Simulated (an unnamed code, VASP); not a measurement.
**Two plane-wave programs on HfTa3**

```
Hf Ta
1.0
     4.08210    0.00000    0.00000
     0.00000    4.08210    0.00000
     0.00000    0.00000    4.08210
Hf Ta
1 3
Cartesian
  0.0000 0.0000 0.0000
  0.0000 2.0411 2.0411
  2.0411 0.0000 2.0411
  2.0411 2.0411 0.0000
```

Alike in both runs: task relaxation of cell and atoms; functional PBE; k mesh 4 × 4 × 4; occupations gaussian, width 0.1 eV; no spin polarisation.

```csv
,VASP,unnamed code
version,VASP 6.6.1,unnamed code
potentials or method,"VASP PAW PBE potentials, release 64 (Hf_pv, Ta_pv), cutoff 600 eV","scalar-relativistic, plane waves, PAW"
valence electrons in the cell,43,65
```

|  | VASP | unnamed code | unnamed code less VASP |
| --- | --- | --- | --- |
| gap on the k mesh at the Fermi level, each at its own relaxed structure (eV) | none | none | - |
| relaxed volume (Å³/atom) | 19.75 | 19.74 | -0.014 |
| relaxed cell length with the largest relative difference (Å) | 4.291 | 4.290 | -0.0010 |

A gap of «none» marks a metal or a gap that the smearing closes. VASP's potentials hold 43 valence electrons a cell and the unnamed code's 65, so a difference there can come from the potentials and not from the codes.

The k mesh is coarse, so the values compare programs but aren't converged. Neither program's run includes spin-orbit coupling. Noted on VASP's run: the volume moved by over 15 %.

Time and hardware:

- unnamed code: 8.7 s of wall time on 1 thread of an Arm Neoverse V1, started by `dft run input.yaml --threads 1 --pin off --max-ram 2560MiB --backend cpu --events-out ev --progress --plain --runs-dir out`.

Each run was timed once on a host shared with other jobs, which can slow it. The unnamed code's time covers its whole relaxation, of 4 steps. The unnamed code was a development build. These times show the scale of the cost.
